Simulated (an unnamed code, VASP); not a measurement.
# Two plane-wave programs on InPd

Contents of POSCAR:

```
InPd
1.0
    3.2718847800      0.0000000000      0.0000000000
    0.0000000000      3.2718847800      0.0000000000
    0.0000000000      0.0000000000      3.2718847800
In Pd
1 1
Direct
    0.0000000000      0.0000000000      0.0000000000
    0.5000000000      0.5000000000      0.5000000000
```

Contents of INCAR.step1:

```
PREC = Accurate ; ENCUT = 600
EDIFF = 1E-5 ; ISMEAR = -1
SIGMA = 0.05 ; LREAL = F
LASPH = T ; NELM = 100
ALGO = Normal ; LWAVE = T
LCHARG = F ; GGA = PE
NBANDS = 18
```

Contents of INCAR.step2:

```
PREC = Accurate ; ENCUT = 600
EDIFF = 1E-6 ; ISMEAR = -1
SIGMA = 0.05 ; LREAL = F
LASPH = T ; NELM = 100
ALGO = Normal ; ISIF = 3
LWAVE = F ; LCHARG = F
GGA = PS ; LHFCALC = T
AEXX = 0.25 ; PRECFOCK = Normal
IBRION = 2 ; NSW = 60
EDIFFG = -0.01 ; ISTART = 1
```

File KPOINTS:

```
regular mesh
0
Gamma
  4 4 4
```

input

```
crystal:
  lattice:
    - [3.27188478, 0.0, 0.0]
    - [0.0, 3.27188478, 0.0]
    - [0.0, 0.0, 3.27188478]
  atoms:
    - { symbol: In, position: [0.0, 0.0, 0.0] }
    - { symbol: Pd, position: [0.5, 0.5, 0.5] }
hamiltonian:
  xc: { exchange: pbesol, correlation: pbesol, exx: { coeff: 0.25 } }
  pseudopotentials: { kind: paw }
kpoints:
  mp_grid: { grid: [4, 4, 4] }
scf:
  occupations: { method: fermi_dirac, width: 0.05 }
output:
  forces: true
  stress: true
  eigenvalues: true
relax:
  f_tol: 0.01
  max_steps: 40
  cell: { stress_tol: 0.05 }
```

Alike in both runs: task relaxation of cell and atoms; functional PBEsol-based global hybrid with a share of 0.25 of exact exchange; k mesh 4 × 4 × 4; occupations fermi-dirac, width 0.05 eV; no spin polarisation.

|  | VASP | unnamed code |
| --- | --- | --- |
| version | VASP 6.6.1 | unnamed code |
| potentials or method | VASP PAW PBE potentials, release 64 (In_d, Pd) | unnamed-code PAW |
| plane-wave cutoff (eV) | 600 | 420 |
| valence electrons in the cell | 23 | 31 |

The unnamed code gave:

```
gap on the k mesh at the Fermi level, each at its own relaxed structure (eV)  : none
relaxed volume (Å³/atom)                                                      : 16.82
relaxed length of the cell vector where the two differ most in proportion (Å) : 3.228
```

Task: What did VASP give for the same quantities?

Result: gap on the k mesh at the Fermi level, each at its own relaxed structure (eV): none; relaxed volume (Å³/atom): 16.86; relaxed length of the cell vector where the two differ most in proportion (Å): 3.231.

VASP's potentials were made for PBE, not for PBEsol-based global hybrid. A gap of «none» marks a metal or a gap that the smearing closes. VASP's potentials hold 23 valence electrons a cell and the unnamed code's 31, so a difference there can come from the potentials and not from the codes.

The k mesh is coarse, so the values compare programs but aren't converged. Noted on the unnamed code's run: the plane-wave basis is chosen anew once the cell has moved, so the energies of steps on either side of that aren't comparable.

Run times:

|  | VASP | unnamed code |
| --- | --- | --- |
| wall time | not given | 34 s |
| run on | 1 core | 2 threads |
| processor | Intel Xeon Platinum 8259CL (Skylake/Cascade Lake) | AMD EPYC 7R13 (Zen 3) |
| GPUs | none | 1 NVIDIA H100 GPU |
| launch command | `mpirun -np 1 vasp_std > vasp.out` | not recorded |

Each time is that of a single run on a host shared with other jobs, which can slow it. The unnamed code's time covers its whole relaxation, of 5 steps. The unnamed code was a development build.
